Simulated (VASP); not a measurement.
# Hf2CS2 in VASP: relaxation of the atoms with PBE+D3(BJ)

Aim: the relaxation of the atoms of Hf2CS2 with PBE+D3(BJ).

Program: VASP 6.6.1. These are calculated values, not measurements. Logs are shortened: lines on timing, memory, paths and dates and some standing lists are left out, and cuts for length are marked.

## (1) The cell of the first run

The cell holds a slab with vacuum, 5 atoms: a = 3.359 Å, b = 3.359 Å, c = 22.978 Å, α = 90.00°, β = 90.00°, γ = 120.00°.

## (2) Relaxation of the atoms, PBE+D3(BJ)

INCAR

```
SYSTEM = Hf2CS2
ALGO = Normal ; DIPOL = 0.5 0.5 0.500
EDIFF = 1E-7 ; EDIFFG = -0.04
ENCUT = 520 ; GGA = PE
GGA_COMPAT = .False. ; IBRION = 2
IDIPOL = 3 ; ISIF = 2
ISMEAR = 0 ; IVDW = 12
LASPH = .True. ; LCHARG = .False.
LDIPOL = .True. ; LREAL = .False.
LWAVE = .False. ; NELM = 120
NELMDL = -8 ; NELMIN = 4
NSW = 60 ; PREC = Accurate
SIGMA = 0.05
```

KPOINTS

```
k-points
0
Gamma
  9 9 1
  0 0 0
```

POSCAR

```
Hf2CS2
1.0
    3.3586276028      0.0000000000      0.0000000000
   -1.6793138014      2.9086568259      0.0000000000
    0.0000000000      0.0000000000     22.9776652807
Hf C S
2 1 2
Direct
    0.3333333333      0.6666666667      0.5589638758
    0.6666666667      0.3333333333      0.4410361240
    0.0000000000      0.0000000000      0.4999999964
    0.0000000000      0.0000000000      0.6300755583
    0.0000000000      0.0000000000      0.3699244417
```

Potentials or basis: VASP PAW PBE potentials, release 64 (Hf_pv, C, S).

Started as:

```sh
> cat potpaw_PBE.64/Hf_pv/POTCAR potpaw_PBE.64/C/POTCAR potpaw_PBE.64/S/POTCAR > POTCAR
> mpirun -np 1 vasp_std > vasp.out
```

OUTCAR:

```text
SYSTEM = Hf2CS2
   EDIFF = 1E-7
   EDIFFG = -0.04
   ENCUT = 520
   GGA = PE
   IBRION = 2
   ISIF = 2
   ISMEAR = 0
   IVDW = 12
   LASPH = .True.
   LREAL = .False.
   NELM = 120
   NELMDL = -8
   NELMIN = 4
   NSW = 60
   PREC = Accurate
 IVDW          = 12

 ion  position               nearest neighbor table
   1  0.333  0.667  0.559-   3 2.37   3 2.37   3 2.37   4 2.54   4 2.54   4 2.54   2 3.33   2 3.33
                             2 3.33
   2  0.667  0.333  0.441-   3 2.37   3 2.37   3 2.37   5 2.54   5 2.54   5 2.54   1 3.33   1 3.33
                             1 3.33
   3  0.000  0.000  0.500-   2 2.37   2 2.37   2 2.37   1 2.37   1 2.37   1 2.37
   4  0.000  0.000  0.630-   1 2.54   1 2.54   1 2.54
   5  0.000  0.000  0.370-   2 2.54   2 2.54   2 2.54

  LATTYP: Found a hexagonal cell.
 ALAT       =     3.3586276028
 C/A-ratio  =     6.8413852317

  Lattice vectors:

 A1 = (   3.3586276028,   0.0000000000,   0.0000000000)
 A2 = (  -1.6793138014,   2.9086568259,   0.0000000000)
 A3 = (   0.0000000000,   0.0000000000,  22.9776652807)

Analysis of symmetry for initial positions (statically):
=====================================================================
 Subroutine PRICEL returns:
 Original cell was already a primitive cell.

 Routine SETGRP: Setting up the symmetry group for a
 hexagonal supercell.

 Subroutine GETGRP returns: Found 12 space group operations
 (whereof 12 operations were pure point group operations)
 out of a pool of 24 trial point group operations.

The static configuration has the point symmetry D_3d.

Analysis of symmetry for dynamics (positions and initial velocities):
=====================================================================
 Subroutine PRICEL returns:
 Original cell was already a primitive cell.

 Routine SETGRP: Setting up the symmetry group for a
 hexagonal supercell.

 Subroutine GETGRP returns: Found 12 space group operations
 (whereof 12 operations were pure point group operations)
 out of a pool of 24 trial point group operations.

The dynamic configuration has the point symmetry D_3d.

 Subroutine INISYM returns: Found 12 space group operations
 (whereof 12 operations are pure point group operations),
 and found     1 'primitive' translations

----------------------------------------------------------------------------------------

                                     Primitive cell

  volume of cell :     224.4710

  direct lattice vectors                    reciprocal lattice vectors
     3.358627603  0.000000000  0.000000000     0.297740660  0.171900650  0.000000000
    -1.679313801  2.908656826  0.000000000     0.000000000  0.343801301  0.000000000
     0.000000000  0.000000000 22.977665281     0.000000000  0.000000000  0.043520523

  length of vectors
     3.358627603  3.358627603 22.977665281     0.343801301  0.343801301  0.043520523

  position of ions in fractional coordinates (direct lattice)
     0.333333333  0.666666667  0.558963876
     0.666666667  0.333333333  0.441036124
     0.000000000  0.000000000  0.499999996
     0.000000000  0.000000000  0.630075558
     0.000000000  0.000000000  0.369924442

  ion indices of the primitive-cell ions
   primitive index   ion index
                 1           1
                 2           2
                 3           3
                 4           4
                 5           5

----------------------------------------------------------------------------------------

 KPOINTS: k-points

Automatic generation of k-mesh.
 Grid dimensions read from file:
 generate k-points for:    9    9    1

 Generating k-lattice:

  Cartesian coordinates                     Fractional coordinates (reciprocal lattice)
     0.033082296  0.019100072  0.000000000     0.111111111  0.000000000  0.000000000
     0.000000000  0.038200145  0.000000000     0.000000000  0.111111111  0.000000000
     0.000000000  0.000000000  0.043520523     0.000000000  0.000000000  1.000000000

  Length of vectors
     0.038200145  0.038200145  0.043520523

  Shift w.r.t. Gamma in fractional coordinates (k-lattice)
     0.000000000  0.000000000  0.000000000

 Subroutine IBZKPT returns following result:
 ===========================================

 Found     12 irreducible k-points:

 Following reciprocal coordinates:
            Coordinates               Weight
  0.000000  0.000000  0.000000      1.000000
  0.111111 -0.000000  0.000000      6.000000
  0.222222 -0.000000  0.000000      6.000000
  0.333333  0.000000  0.000000      6.000000
  0.444444 -0.000000  0.000000      6.000000
  0.111111  0.111111  0.000000      6.000000
  0.222222  0.111111  0.000000     12.000000
  0.333333  0.111111  0.000000     12.000000
  0.444444  0.111111  0.000000      6.000000
  0.222222  0.222222  0.000000      6.000000
  0.333333  0.222222  0.000000     12.000000
  0.333333  0.333333  0.000000      2.000000
   k-points           NKPTS =     12   k-points in BZ     NKDIM =     12   number of bands    NBANDS=     22
   number of dos      NEDOS =    301   number of ions     NIONS =      5
   total plane-waves  NPLWV = 141120
   dimension x,y,z NGX =    28 NGY =   28 NGZ =  180
   dimension x,y,z NGXF=    56 NGYF=   56 NGZF=  360
   ions per type =               2   1   2
   NGX,Y,Z   is equivalent  to a cutoff of  13.86, 13.86, 13.02 a.u.
   NGXF,Y,Z  is equivalent  to a cutoff of  27.72, 27.72, 26.05 a.u.
 SYSTEM =  Hf2CS2
   PREC   = accura    normal or accurate (medium, high low for compatibility)
   ISTART =      0    job   : 0-new  1-cont  2-samecut
   ICHARG =      2    charge: 1-file 2-atom 10-const
   ISPIN  =      1    spin polarized calculation?
   LNONCOLLINEAR =      F non collinear calculations
   LSORBIT =      F    spin-orbit coupling
   LASPH  =      T    aspherical Exc in radial PAW
   ENCUT  =  520.0 eV  38.22 Ry    6.18 a.u.   6.24  6.24 42.72*2*pi/ulx,y,z
   NELM   =    120;   NELMIN=  4; NELMDL= -8     # of ELM steps
   EDIFF  = 0.1E-06   stopping-criterion for ELM
   LREAL  =      F    real-space projection
   EDIFFG = -.4E-01   stopping-criterion for IOM
   NSW    =     60    number of steps for IOM
   IBRION =      2    ionic relax: 0-MD 1-quasi-New 2-CG
   NFREE  =      1    steps in history (QN), initial steepest desc. (CG)
   ISIF   =      2    stress and relaxation
   ISYM   =      2    0-nonsym 1-usesym 2-fastsym
   POTIM  = 0.5000    time-step for ionic-motion
   TEBEG  =    0.0;   TEEND  =   0.0 temperature during run
   PSTRESS=    0.0 pullay stress
   NELECT =      36.0000    total number of electrons
   NUPDOWN=      -1.0000    fix difference up-down
   EMIN   =  10.00;   EMAX   =-10.00  energy-range for DOS
   EFERMI =   0.00;   METHOD = LEGACY
   ISMEAR =     0;   SIGMA  =   0.05  broadening in eV -4-tet -1-fermi 0-gaus
   EFERMI_NEDOS =   21; number of points for ismear=-14 and -15
   IALGO  =     38    algorithm
   IMIX   =      4    mixing-type and parameters
     AMIX     =   0.40;   BMIX     =  1.00
     AMIX_MAG =   1.60;   BMIX_MAG =  1.00
  volume/ion in A,a.u.               =      44.89       302.96
  Fermi-wavevector in a.u.,A,eV,Ry     =   0.889451  1.680820 10.763894  0.791124
  Thomas-Fermi vector in A             =   2.011014
   LORBIT       =      0    0 simple, 1 ext, 2 COOP (PROOUT), +10 PAW based schemes
   GGA     = PE    functional components
   LHFCALC =     F    Hartree Fock is set to
   AEXX    =    0.0000 exact exchange contribution
   IVDW    =    12    specifies the selected vdW correction
   LEPSILON=     F    determine dielectric tensor
   LRPA    =     F    only Hartree local field effects (RPA)
 conjugate gradient relaxation of ions
 non-spin polarized calculation
 Gauss-broadening in eV      SIGMA  =   0.05
  energy-cutoff  :      520.00
  volume of cell :      224.47
 maximum number of plane-waves:      6065
 NGX is ok and might be reduce to    28
   NGX = 13   NGY = 13   NGZ = 85

--------------------------------------- Ionic step        1  -------------------------------------------

 number of electron      36.0000002 magnetization

 Free energy of the ion-electron system (eV)
  ---------------------------------------------------
  ext. energy  EPLUGINS =         0.00000000
  ---------------------------------------------------
  free energy    TOTEN  =       -42.27475113 eV

  energy without entropy =      -42.27365595  energy(sigma->0) =      -42.27420354

------------------------ aborting loop because EDIFF is reached ----------------------------------------

 Edisp (eV)   -1.41510

 E8    (eV) :    -0.6641

  FORCE on cell =-STRESS in cart. coord.  units (eV):
  Direction    XX          YY          ZZ          XY          YZ          ZX
  --------------------------------------------------------------------------------------
  -------------------------------------------------------------------------------------
  Total      -0.29477    -0.29477    -0.41926     0.00000     0.00000     0.00000
  in kB      -2.10396    -2.10396    -2.99253     0.00000     0.00000     0.00000
  external pressure =       -2.40 kB  Pullay stress =        0.00 kB
[... 110 lines left out ...]
  energy  without entropy=      -43.6890359378  energy(sigma->0) =      -43.68958675

--------------------------------------- Ionic step        4  -------------------------------------------

 number of electron      36.0000003 magnetization

 dipolmoment           0.000000      0.000000      0.000000 electrons x Angstroem

 Free energy of the ion-electron system (eV)
  ---------------------------------------------------
  ext. energy  EPLUGINS =         0.00000000
  ---------------------------------------------------
  free energy    TOTEN  =       -42.27392635 eV

  energy without entropy =      -42.27275469  energy(sigma->0) =      -42.27334052

 E-fermi :  -2.3683     XC(G=0):  -4.5867

 val. band max:       -2.4257571936   @ k =   0.1111   0.1111   0.0000
 cond. band min:      -2.3115720431   @ k =   0.4444  -0.0000   0.0000
 fundamental gap:      0.1141851505
 Fermi energy:        -2.3683104002

 k-point     1 :       0.0000    0.0000    0.0000
  band No.  band energies     occupation
      1     -32.5143      2.00000
      2     -32.2681      2.00000
      3     -32.2681      2.00000
      4     -32.2367      2.00000
      5     -32.2367      2.00000
      6     -32.2279      2.00000
[... 289 lines left out ...]
     21       1.9096      0.00000
     22       1.9096      0.00000

------------------------ aborting loop because EDIFF is reached ----------------------------------------

 vacuum level on the upper side and lower side of the slab       (xc-potential included)        -0.007        -0.007

 Edisp (eV)   -1.41636

 E8    (eV) :    -0.6647

  FORCE on cell =-STRESS in cart. coord.  units (eV):
  Direction    XX          YY          ZZ          XY          YZ          ZX
  --------------------------------------------------------------------------------------
  -------------------------------------------------------------------------------------
  Total      -0.21951    -0.21951    -0.13298     0.00000    -0.00000     0.00000
  in kB      -1.56674    -1.56674    -0.94917     0.00000    -0.00000     0.00000
  external pressure =       -1.36 kB  Pullay stress =        0.00 kB
[... 20 lines left out ...]
  FREE ENERGIE OF THE ION-ELECTRON SYSTEM (eV)
  ---------------------------------------------------
  free  energy   TOTEN  =       -43.6902824343 eV

  energy  without entropy=      -43.6891107832  energy(sigma->0) =      -43.68969661

 reached required accuracy - stopping structural energy minimisation

 vacuum level on the upper side and lower side of the slab         4.263         4.263
```

Run time: 4 min. Hardware: 1 thread of Intel Xeon Platinum 8375C at 2.90GHz (Ice Lake), shared host; peak memory 0.43 GiB.

What came out:

* Free energy: -43.6903 eV
* Energy gained by relaxing: 0.1 meV/atom
* Ionic steps: 4
* Largest force after relaxing: 0.022 eV/Å
* Band gap on the k mesh: 0.11 eV (least direct gap 0.32 eV)
* Dispersion energy per atom: -0.283 eV

Forces on the atoms (eV/Å):
```
Hf   0.000  0.000 -0.022
Hf   0.000  0.000  0.022
C    0.000  0.000  0.000
S    0.000  0.000 -0.006
S    0.000  0.000  0.006
```

The path:
| step | energy change (eV) | largest force (eV/Å) | pressure (GPa) |
| --- | --- | --- | --- |
| 1 | 0.0000 | 0.0741 | -0.24 |
| 2 | -0.0003 | 0.0441 | -0.17 |
| 3 | -0.0003 | 0.0426 | -0.17 |
| 4 | -0.0004 | 0.0216 | -0.14 |

Final structure:
```
CELL_PARAMETERS angstrom
3.35863 0.00000 0.00000
-1.67931 2.90866 0.00000
0.00000 0.00000 22.97767
ATOMIC_POSITIONS crystal
Hf 0.33333 0.66667 0.55894
Hf 0.66667 0.33333 0.44106
C 0.00000 0.00000 0.50000
S 0.00000 0.00000 0.62985
S 0.00000 0.00000 0.37015
```

Levels at points of the mesh, in eV from the valence-band top:
| k point | band 14 | band 15 | band 16 | band 17 | band 18 | band 19 | band 20 | band 21 | band 22 |
| --- | --- | --- | --- | --- | --- | --- | --- | --- | --- |
| (0.00, 0.00, 0.00) | -0.79 | -0.79 | -0.12 | -0.09 | -0.09 | 1.99 | 2.95 | 2.95 | 3.96 |

Caveat: semilocal functionals underestimate gaps, and a narrow one can read as zero; spin-orbit coupling is left out, which moves the levels of the heavy elements.
